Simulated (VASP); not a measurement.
# Al30Si (a cell with a defect) in VASP: single point with PBE

Aim: the single point of Al30Si (a cell with a defect) with PBE.

Program: VASP 6.6.1. These are calculated values, not measurements. Logs are shortened: lines on timing, memory, paths and dates and some standing lists are left out, and cuts for length are marked.

## Step 1: The cell of the first run

The cell holds a defect, 31 atoms: a = 8.100 Å, b = 8.100 Å, c = 8.100 Å, α = 90.00°, β = 90.00°, γ = 90.00°.

## Step 2: Single point, PBE

File INCAR:

```
SYSTEM = Al30Si
ALGO = Normal
EDIFF = 1E-6
ENCUT = 520
GGA = PE
ISIF = 2
ISMEAR = -1
LASPH = .TRUE.
LCHARG = .TRUE.
LELF = .TRUE.
LREAL = Auto
LVHAR = .TRUE.
LWAVE = .FALSE.
NBANDS = 68
NELM = 80
PREC = Accurate
SIGMA = 0.15
```

File KPOINTS:

```
k-points
0
G
  2 2 2
  0 0 0
```

File POSCAR:

```
Al30Si
1.0
    8.1000000000      0.0000000000      0.0000000000
    0.0000000000      8.1000000000      0.0000000000
    0.0000000000      0.0000000000      8.1000000000
Al Si
30 1
Direct
    0.4886304938     -0.0000311111      0.0131949383
    0.7485685185      0.2491935802      0.0016196296
    0.7369898765     -0.0000307407      0.2615569136
   -0.0000493827     -0.0000216049      0.0037595062
    0.2460943210      0.2531676543      0.0025723457
    0.5005134568      0.4999797531     -0.0084476543
    0.7485622222      0.7507627160      0.0016269136
    0.5051944444      0.2723855556      0.2449937037
    0.7586329630      0.4999812346      0.2496838272
    0.7476135802      0.2531656790      0.5040977778
    0.7464262963     -0.0000232099      0.7502402469
   -0.0030066667      0.4999762963      0.0001698765
    0.2460914815      0.7467825926      0.0025641975
   -0.0005685185      0.2475150617      0.2495792593
    0.2469759259      0.4999725926      0.2518145679
    0.5051872840      0.7275708642      0.2449950617
   -0.0008030864     -0.0000274074      0.4968643210
    0.2498476543      0.2513549383      0.5003419753
    0.4983739506      0.4999733333      0.5032139506
    0.7476181481      0.7467850617      0.5040970370
    0.2533327160     -0.0000274074      0.7509813580
    0.5006125926      0.2475140741      0.7507545679
    0.7500245679      0.4999767901      0.7531929630
   -0.0005751852      0.7524338272      0.2495822222
   -0.0013646914      0.4999817284      0.5027270370
    0.2498486420      0.7486103704      0.5003409877
    0.0000950617      0.2535464198      0.7500967901
    0.2474644444      0.4999812346      0.7515550617
    0.5006096296      0.7524325926      0.7507628395
    0.0001014815      0.7464125926      0.7500880247
    0.3960418519     -0.0000264198      0.3541461728
```

Potentials or basis: VASP PAW PBE potentials, release 64 (Al, Si).

Run with:

```bash
$ cat potpaw_PBE.64/Al/POTCAR potpaw_PBE.64/Si/POTCAR > POTCAR
$ mpirun -np 1 vasp_std > vasp.out
```

OUTCAR:

```text
SYSTEM = Al30Si
   EDIFF = 1E-6
   ENCUT = 520
   GGA = PE
   ISIF = 2
   ISMEAR = -1
   LASPH = .TRUE.
   LREAL = Auto
   NELM = 80
   PREC = Accurate

 ion  position               nearest neighbor table
   1  0.489  1.000  0.013-  13 2.84   5 2.84   3 2.85  21 2.85  31 2.86  16 2.90   8 2.90   7 2.92
                             2 2.92  29 2.92  22 2.92  11 2.98
   2  0.749  0.249  0.002-   8 2.79  22 2.86  14 2.86   6 2.86   9 2.86  12 2.86  23 2.86  11 2.87
                             4 2.87  27 2.88   3 2.92   1 2.92
   3  0.737  1.000  0.262-  20 2.84  10 2.84   1 2.85  17 2.85  31 2.86  16 2.90   8 2.90   7 2.92
                             2 2.92  24 2.92  14 2.92   4 2.98
   4  1.000  1.000  0.004-  14 2.83  24 2.83   5 2.86  13 2.86   2 2.87   7 2.87  21 2.90  11 2.90
                            27 2.91  30 2.91   3 2.98
   5  0.246  0.253  0.003-  14 2.83  12 2.84  15 2.84   1 2.84  28 2.85  27 2.86   4 2.86   6 2.87
                             8 2.88  21 2.89  22 2.90
   6  0.501  0.500  0.992-  16 2.76   8 2.76  23 2.80  28 2.82  29 2.83  22 2.83   7 2.86   2 2.86
                            13 2.87   5 2.87  15 2.94   9 2.96
   7  0.749  0.751  0.002-  16 2.79  29 2.86  24 2.86   6 2.86   9 2.86  12 2.86  23 2.86  11 2.87
                             4 2.87  30 2.88   3 2.92   1 2.92
   8  0.505  0.272  0.245-  31 2.54   9 2.76   6 2.76  15 2.79  19 2.79   2 2.79   5 2.88  10 2.88
                             3 2.90   1 2.90  18 2.93
   9  0.759  0.500  0.250-   8 2.76  16 2.76  12 2.80  25 2.82  24 2.83  14 2.83   7 2.86   2 2.86
[... 28 lines left out ...]
                             7 2.86  19 2.87  29 2.87  22 2.87
  24  0.999  0.752  0.250-   4 2.83   9 2.83  13 2.83  17 2.83   7 2.86  15 2.86  26 2.87  12 2.87
                            25 2.90  20 2.90   3 2.92
  25  0.999  0.500  0.503-   9 2.82  30 2.83  27 2.83  28 2.85  20 2.85  10 2.85  23 2.86  15 2.86
                            18 2.86  26 2.86  24 2.90  14 2.90
  26  0.250  0.749  0.500-  31 2.64  19 2.85  15 2.85  30 2.86  25 2.86  28 2.86  24 2.87  29 2.87
                            21 2.88  17 2.88  16 2.93
  27  0.000  0.254  0.750-  28 2.83  25 2.83  23 2.84  12 2.84   5 2.86  10 2.86  18 2.86   2 2.88
                            17 2.90  21 2.90   4 2.91  11 2.91
  28  0.247  0.500  0.752-   6 2.82  30 2.83  27 2.83  25 2.85  13 2.85   5 2.85  12 2.86  19 2.86
                            18 2.86  26 2.86  29 2.90  22 2.90
  29  0.501  0.752  0.751-  11 2.83   6 2.83  20 2.83  21 2.83   7 2.86  19 2.86  26 2.87  23 2.87
                            28 2.90  13 2.90   1 2.92
  30  0.000  0.746  0.750-  25 2.83  28 2.83  23 2.84  12 2.84  13 2.86  20 2.86  26 2.86   7 2.88
                            17 2.90  21 2.90   4 2.91  11 2.91
  31  0.396  1.000  0.354-  16 2.54   8 2.54  26 2.64  18 2.64   3 2.86   1 2.86

  LATTYP: Found a simple cubic cell.
 ALAT       =     8.1000000000

  Lattice vectors:

 A1 = (   8.1000000000,   0.0000000000,   0.0000000000)
 A2 = (   0.0000000000,   8.1000000000,   0.0000000000)
 A3 = (   0.0000000000,   0.0000000000,   8.1000000000)

Analysis of symmetry for initial positions (statically):
=====================================================================
 Subroutine PRICEL returns:
 Original cell was already a primitive cell.

 Routine SETGRP: Setting up the symmetry group for a
 simple cubic supercell.

 Subroutine GETGRP returns: Found  2 space group operations
 (whereof  1 operations were pure point group operations)
 out of a pool of 48 trial point group operations.

The static configuration has the point symmetry C_1 .
 The point group associated with its full space group is C_1h.

Analysis of symmetry for dynamics (positions and initial velocities):
=====================================================================
 Subroutine PRICEL returns:
 Original cell was already a primitive cell.

 Routine SETGRP: Setting up the symmetry group for a
 simple cubic supercell.

 Subroutine GETGRP returns: Found  2 space group operations
 (whereof  1 operations were pure point group operations)
 out of a pool of 48 trial point group operations.

The dynamic configuration has the point symmetry C_1 .
 The point group associated with its full space group is C_1h.

 Subroutine INISYM returns: Found  2 space group operations
 (whereof  1 operations are pure point group operations),
 and found     1 'primitive' translations

----------------------------------------------------------------------------------------

                                     Primitive cell

  volume of cell :     531.4410

  direct lattice vectors                    reciprocal lattice vectors
[... 78 lines left out ...]
Automatic generation of k-mesh.
 Grid dimensions read from file:
 generate k-points for:    2    2    2

 Generating k-lattice:

  Cartesian coordinates                     Fractional coordinates (reciprocal lattice)
     0.061728395  0.000000000  0.000000000     0.500000000  0.000000000  0.000000000
     0.000000000  0.061728395  0.000000000     0.000000000  0.500000000  0.000000000
     0.000000000  0.000000000  0.061728395     0.000000000  0.000000000  0.500000000

  Length of vectors
     0.061728395  0.061728395  0.061728395

  Shift w.r.t. Gamma in fractional coordinates (k-lattice)
     0.000000000  0.000000000  0.000000000

 Subroutine IBZKPT returns following result:
 ===========================================

 Found      6 irreducible k-points:

 Following reciprocal coordinates:
            Coordinates               Weight
  0.000000  0.000000  0.000000      1.000000
  0.500000  0.000000  0.000000      2.000000
  0.000000  0.500000  0.000000      1.000000
  0.500000  0.500000  0.000000      2.000000
  0.500000  0.000000  0.500000      1.000000
  0.500000  0.500000  0.500000      1.000000
   k-points           NKPTS =      6   k-points in BZ     NKDIM =      6   number of bands    NBANDS=     68
   number of dos      NEDOS =    301   number of ions     NIONS =     31
   total plane-waves  NPLWV = 216000
   dimension x,y,z NGX =    60 NGY =   60 NGZ =   60
   dimension x,y,z NGXF=   120 NGYF=  120 NGZF=  120
   ions per type =              30   1
   NGX,Y,Z   is equivalent  to a cutoff of  12.31, 12.31, 12.31 a.u.
   NGXF,Y,Z  is equivalent  to a cutoff of  24.63, 24.63, 24.63 a.u.
 SYSTEM =  Al30Si
   PREC   = accura    normal or accurate (medium, high low for compatibility)
   ISTART =      0    job   : 0-new  1-cont  2-samecut
   ICHARG =      2    charge: 1-file 2-atom 10-const
   ISPIN  =      1    spin polarized calculation?
   LNONCOLLINEAR =      F non collinear calculations
   LSORBIT =      F    spin-orbit coupling
   LASPH  =      T    aspherical Exc in radial PAW
   ENCUT  =  520.0 eV  38.22 Ry    6.18 a.u.  15.06 15.06 15.06*2*pi/ulx,y,z
   NELM   =     80;   NELMIN=  2; NELMDL= -5     # of ELM steps
   EDIFF  = 0.1E-05   stopping-criterion for ELM
   LREAL  =      T    real-space projection
   EDIFFG = 0.1E-04   stopping-criterion for IOM
   NSW    =      0    number of steps for IOM
   IBRION =     -1    ionic relax: 0-MD 1-quasi-New 2-CG
   NFREE  =      0    steps in history (QN), initial steepest desc. (CG)
   ISIF   =      2    stress and relaxation
   ISYM   =      2    0-nonsym 1-usesym 2-fastsym
   POTIM  = 0.5000    time-step for ionic-motion
   TEBEG  =    0.0;   TEEND  =   0.0 temperature during run
   PSTRESS=    0.0 pullay stress
   NELECT =      94.0000    total number of electrons
   NUPDOWN=      -1.0000    fix difference up-down
   EMIN   =  10.00;   EMAX   =-10.00  energy-range for DOS
   EFERMI =   0.00;   METHOD = LEGACY
   ISMEAR =    -1;   SIGMA  =   0.15  broadening in eV -4-tet -1-fermi 0-gaus
   EFERMI_NEDOS =   21; number of points for ismear=-14 and -15
   IALGO  =     38    algorithm
   IMIX   =      4    mixing-type and parameters
     AMIX     =   0.40;   BMIX     =  1.00
     AMIX_MAG =   1.60;   BMIX_MAG =  1.00
  volume/ion in A,a.u.               =      17.14       115.69
  Fermi-wavevector in a.u.,A,eV,Ry     =   0.918965  1.736593 11.490081  0.844497
  Thomas-Fermi vector in A             =   2.044106
   LORBIT       =      0    0 simple, 1 ext, 2 COOP (PROOUT), +10 PAW based schemes
   GGA     = PE    functional components
   LHFCALC =     F    Hartree Fock is set to
   AEXX    =    0.0000 exact exchange contribution
   IVDW    =     0    specifies the selected vdW correction
   LEPSILON=     F    determine dielectric tensor
   LRPA    =     F    only Hartree local field effects (RPA)
 non-spin polarized calculation
  energy-cutoff  :      520.00
  volume of cell :      531.44
 maximum number of plane-waves:     14400
   NGX = 31   NGY = 31   NGZ = 31

 number of electron      93.9999999 magnetization

 Free energy of the ion-electron system (eV)
  ---------------------------------------------------
  ext. energy  EPLUGINS =         0.00000000
  ---------------------------------------------------
  free energy    TOTEN  =      -116.31829612 eV

  energy without entropy =     -115.19201573  energy(sigma->0) =     -115.75515593

 E-fermi :   7.3404     XC(G=0): -10.0445

 val. band max:        7.3398273947   @ k =   0.5000   0.0000   0.0000
 cond. band min:       7.3432325378   @ k =   0.5000   0.5000   0.0000
 fundamental gap:      0.0034051431
 Fermi energy:         7.3403625882

 k-point     1 :       0.0000    0.0000    0.0000
  band No.  band energies     occupation
      1      -3.4385      2.00000
      2      -1.6982      2.00000
      3      -1.2280      2.00000
      4      -1.1729      2.00000
      5      -1.1642      2.00000
      6      -1.1640      2.00000
[... 361 lines left out ...]
     58      10.5492      0.00000
     59      10.6450      0.00000
 [bands above 59 left out]

------------------------ aborting loop because EDIFF is reached ----------------------------------------

  FORCE on cell =-STRESS in cart. coord.  units (eV):
  Direction    XX          YY          ZZ          XY          YZ          ZX
  --------------------------------------------------------------------------------------
  -------------------------------------------------------------------------------------
  Total       -2.4100119     -2.0217519     -2.4100119     -0.0011060      0.0011060      0.1336858
  in kB       -7.2656539     -6.0951358     -7.2656539     -0.0033342      0.0033342      0.4030331
  external PRESSURE =      -6.8754812 kB  Pullay stress =       0.0000000 kB

 VOLUME and BASIS-vectors are now :
 -----------------------------------------------------------------------------
  energy-cutoff  :      520.00
  volume of cell :      531.44
      direct lattice vectors                 reciprocal lattice vectors
     8.100000000  0.000000000  0.000000000     0.123456790  0.000000000  0.000000000
     0.000000000  8.100000000  0.000000000     0.000000000  0.123456790  0.000000000
     0.000000000  0.000000000  8.100000000     0.000000000  0.000000000  0.123456790

 POSITION                                       TOTAL-FORCE (eV/Angst)
 -----------------------------------------------------------------------------------
      3.95791      8.09975      0.10688         0.000669      0.000409     -0.006132
      6.06340      2.01847      0.01312        -0.001217     -0.002096      0.001217
      5.96962      8.09975      2.11861         0.006132      0.000409     -0.000669
      8.09960      8.09983      0.03045        -0.000028     -0.000387      0.001008
      1.99336      2.05066      0.02084         0.001439     -0.000566     -0.001135
      4.05416      4.04984      8.03157         0.003661     -0.000079     -0.004542
[... 23 lines left out ...]
      0.00082      6.04594      6.07571        -0.001433     -0.002088      0.001433
      3.20794      8.09979      2.86858         0.001869      0.000604     -0.001869
 -----------------------------------------------------------------------------------
    total drift:                               -0.015895      0.000474      0.020478

  FREE ENERGIE OF THE ION-ELECTRON SYSTEM (eV)
  ---------------------------------------------------
  free  energy   TOTEN  =      -116.3182961230 eV

  energy  without entropy=     -115.1920157346  energy(sigma->0) =     -115.75515593
```

Wall time 4 min (1 thread of Intel Xeon 8481C, shared host); peak memory 0.53 GiB.

Results:

```
Free energy            : -116.3183 eV
Pressure               : -0.7 GPa
Largest force          : 0.006 eV/Å
Band gap on the k mesh : zero (bands 47 and 48 overlap by 0.85 eV)
```

Forces on the atoms (eV/Å):
```
Al   0.001  0.000 -0.006
Al  -0.001 -0.002  0.001
Al   0.006  0.000 -0.001
Al   0.000  0.000  0.001
Al   0.001 -0.001 -0.001
Al   0.004  0.000 -0.005
Al  -0.001  0.002  0.001
Al   0.000 -0.002  0.000
Al   0.005  0.000 -0.004
Al   0.001 -0.001 -0.001
Al  -0.001  0.000  0.000
Al  -0.005  0.000  0.001
Al   0.001  0.001 -0.001
Al   0.001 -0.005 -0.001
Al  -0.002  0.000  0.003
Al  -0.001  0.001  0.001
Al  -0.001  0.000 -0.004
Al  -0.002  0.004  0.002
Al  -0.003  0.000  0.002
Al   0.001  0.001 -0.001
Al   0.004  0.000  0.001
Al   0.001 -0.005 -0.001
Al  -0.001  0.000  0.005
Al   0.001  0.005 -0.002
Al  -0.004  0.000  0.003
Al  -0.002 -0.005  0.002
Al  -0.001  0.002  0.001
Al  -0.003  0.000  0.004
Al   0.002  0.005 -0.001
Al  -0.001 -0.002  0.001
Si   0.002  0.001 -0.002
```

Levels at points of the mesh, in eV from the Fermi level:
```tsv
k point	band 44	band 45	band 46	band 47	band 48	band 49
(0.00, 0.00, 0.00)	-0.19	-0.11	-0.06	0.50	0.58	0.67
(0.50, 0.00, 0.00)	-0.51	-0.34	-0.04	0.00	0.01	0.13
(0.00, 0.50, 0.00)	-0.51	-0.15	-0.10	-0.07	-0.07	0.07
(0.50, 0.50, 0.00)	-0.68	-0.23	-0.15	0.00	0.07	0.84
(0.50, 0.00, 0.50)	-0.90	-0.19	-0.10	0.05	0.06	0.95
(0.50, 0.50, 0.50)	-0.45	-0.44	-0.41	-0.41	-0.35	-0.26
```

Caveat: the k points lie up to 0.39 Å⁻¹ apart, too coarse for converged energies and pressures of a metal.
